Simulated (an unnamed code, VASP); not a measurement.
**One calculation of CdI2, two programs**

```
Cd I
1.0
     4.24319    0.00000    0.00000
    -2.12160    3.67471    0.00000
     0.00000    0.00000   27.31306
Cd I
4 8
Direct
  0.00000 0.00000 0.00000
  0.66667 0.33333 0.74996
  0.33333 0.66667 0.25004
  0.00000 0.00000 0.50000
  0.00000 0.00000 0.31336
  0.66667 0.33333 0.43667
  0.00000 0.00000 0.68664
  0.33333 0.66667 0.56333
  0.33333 0.66667 0.81330
  0.66667 0.33333 0.93668
  0.66667 0.33333 0.18670
  0.33333 0.66667 0.06332
```

Alike in both runs: task relaxation of cell and atoms; functional PBE; dispersion D3(BJ); k mesh 6 × 6 × 1; occupations gaussian, width 0.02 eV; no spin polarisation.

|  | VASP | unnamed code |
| --- | --- | --- |
| version | VASP 6.6.1 | unnamed code |
| potentials or method | VASP PAW PBE potentials, release 64 (Cd, I) | scalar-relativistic, plane waves, PAW |
| plane-wave cutoff (eV) | 500 | 420 |
| valence electrons in the cell | 104 | 216 |

|  | VASP | unnamed code | unnamed code less VASP |
| --- | --- | --- | --- |
| gap on the k mesh at the Fermi level, each at its own relaxed structure (eV) | 2.20 | 2.21 | +0.011 |
| relaxed volume (Å³/atom) | 35.59 | 35.49 | -0.100 |
| relaxed length of the cell vector where the two differ most in proportion (Å) | 4.247 | 4.243 | -0.0042 |

VASP's potentials hold 104 valence electrons a cell and the unnamed code's 216, so a difference there can come from the potentials and not from the codes.

Spin-orbit coupling is off throughout.

Wall times: PBE+D3(BJ) cell relaxation in the unnamed code, 36 s on one thread of Intel Xeon Platinum 8488C (Sapphire Rapids). Each time covers all that its run computed. The hosts were shared, and the unnamed code was a development build.
